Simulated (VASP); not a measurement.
Input of a VASP 6.6.1 run:

The input POSCAR:

```
Sb
1.0
    2.1705219214      1.2531514156      3.8667445430
   -2.1705219214      1.2531514156      3.8667445430
    0.0000000000     -2.5063028312      3.8667445430
Sb
2
Direct
    0.7685294173      0.7685294173      0.7685294173
    0.2314705827      0.2314705827      0.2314705827
```

File INCAR.step1:

```
SYSTEM = Sb
PREC = Accurate
ENCUT = 550
ISMEAR = -1
SIGMA = 0.05
LREAL = .FALSE.
LASPH = .TRUE.
NELM = 120
NBANDS = 12
GGA = PE
ALGO = Normal
EDIFF = 1E-5
LWAVE = .TRUE.
LCHARG = .FALSE.
GGA_COMPAT = .FALSE.
```

INCAR.step2

```
SYSTEM = Sb
PREC = Accurate
ENCUT = 550
EDIFF = 1E-6
ISMEAR = -1
SIGMA = 0.05
LREAL = .FALSE.
LASPH = .TRUE.
NELM = 120
ALGO = Normal
ISIF = 2
LWAVE = .FALSE.
LCHARG = .TRUE.
METAGGA = R2SCAN
LMIXTAU = .TRUE.
LELF = .TRUE.
LVHAR = .TRUE.
NBANDS = 12
ISTART = 1
GGA_COMPAT = .FALSE.
```

Contents of KPOINTS:

```
regular mesh
0
G
  14 14 14
  0 0 0
```

Potentials or basis: VASP PAW PBE potentials, release 64 (Sb).

Command:

```sh
$ cat potpaw_PBE.64/Sb/POTCAR > POTCAR
$ cp INCAR.step1 INCAR
$ mpirun -np 1 vasp_std > vasp.out
$ cp INCAR.step2 INCAR
$ mpirun -np 1 vasp_std > vasp.out
```

Question: Predict the pressure.

Answer: 0.1 GPa.

Question: Estimate the largest force.

Answer: 0.054 eV/Å.

Question: Predict the band gap on the k mesh.

Answer: Zero (bands 5 and 6 overlap by 0.28 eV).

Forces on the atoms (eV/Å):
```
Sb   0.000  0.000 -0.054
Sb   0.000  0.000  0.054
```

Caveat: the PAW data sets were made with another functional, which shifts forces and pressure a little; spin-orbit coupling is left out, which moves the levels of the heavy elements.

The r2SCAN single point behind this (2 atoms in its input) needed 25 min of wall time on one MPI rank of virtual AMD Turin. The host was shared with other jobs.
